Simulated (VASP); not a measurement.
## Al: single point with PBE

The system is Al, a slab with vacuum.

```xyz
3
Lattice="3.0029 0.0000 0.0000 0.0000 3.0029 0.0000 0.0000 0.0000 21.9697" Properties=species:S:1:pos:R:3 pbc="T T T"
Al    1.5014    1.5014   12.2342
Al    0.0000    0.0000   14.0412
Al    1.5014    1.5014   15.9397
```

```
Program             : VASP 6.6.1
Task                : single point
Functional          : PBE
Potentials or basis : VASP PAW PBE potentials, release 64 (Al)
Cutoff              : 400 eV
k mesh              : 12 × 12 × 1
Occupations         : methfessel-paxton, width 0.1 eV
Spin                : no spin polarisation
```

```
Largest force          : 0.254 eV/Å
Band gap on the k mesh : zero (an odd number of electrons rules out a gap without spin polarisation)
```

Forces in eV/Å, atoms in the order of the input:
```
Al   0.000  0.000 -0.254
Al   0.000  0.000  0.232
Al   0.000  0.000  0.023
```

Levels at points of the mesh, in eV from the Fermi level:
```tsv
k point	band 1	band 2	band 3	band 4	band 5	band 6	band 7	band 8
(0.00, 0.00, 0.00)	-9.97	-7.40	-3.80	-0.82	2.89	4.08	4.36	4.93
(0.50, 0.00, 0.00)	-6.04	-5.85	-3.60	-3.25	-0.42	0.82	2.44	3.86
(0.50, 0.50, 0.00)	-2.50	-2.50	-1.67	-1.15	-0.08	-0.08	0.87	1.33
```

Wall time 37 s on 1 thread of Intel Xeon 8481C, on a shared host, peak memory 0.23 GiB.
